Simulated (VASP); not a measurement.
A run of VASP 6.6.1:

The input INCAR:

```
SYSTEM = YN
PREC = Accurate
ENCUT = 600
EDIFF = 1E-6
ISMEAR = -1
SIGMA = 0.05
LREAL = .FALSE.
LASPH = .TRUE.
NELM = 120
ALGO = Normal
ISIF = 2
LWAVE = .FALSE.
LCHARG = .FALSE.
GGA = PE
IVDW = 12
NBANDS = 15
GGA_COMPAT = .FALSE.
```

File KPOINTS:

```
Automatic mesh
0
G
  9 9 9
  0 0 0
```

Contents of POSCAR:

```
YN
1.0
    0.0000000000      2.6209456543      2.6209456543
    2.6209456543      0.0000000000      2.6209456543
    2.6209456543      2.6209456543      0.0000000000
Y N
1 1
Direct
    0.0000000000      0.0000000000      0.0000000000
    0.2500000000      0.2500000000      0.2500000000
```

Potentials or basis: VASP PAW PBE potentials, release 64 (Y_sv, N).

The run is started by

```console
$ cat potpaw_PBE.64/Y_sv/POTCAR potpaw_PBE.64/N/POTCAR > POTCAR
$ mpirun -np 1 vasp_std > vasp.out
```

Hardware: 1 thread of Intel(R) Xeon(R) Platinum 8259CL CPU @ 2.50GHz (Skylake/Cascade Lake), on a shared host.

Q: How long does it take, and how much memory?

A: It took 38 s on 1 thread of Intel(R) Xeon(R) Platinum 8259CL CPU @ 2.50GHz (Skylake/Cascade Lake) (shared host), peak memory 0.2 GiB. Counts: scf iterations 13, k points 35.
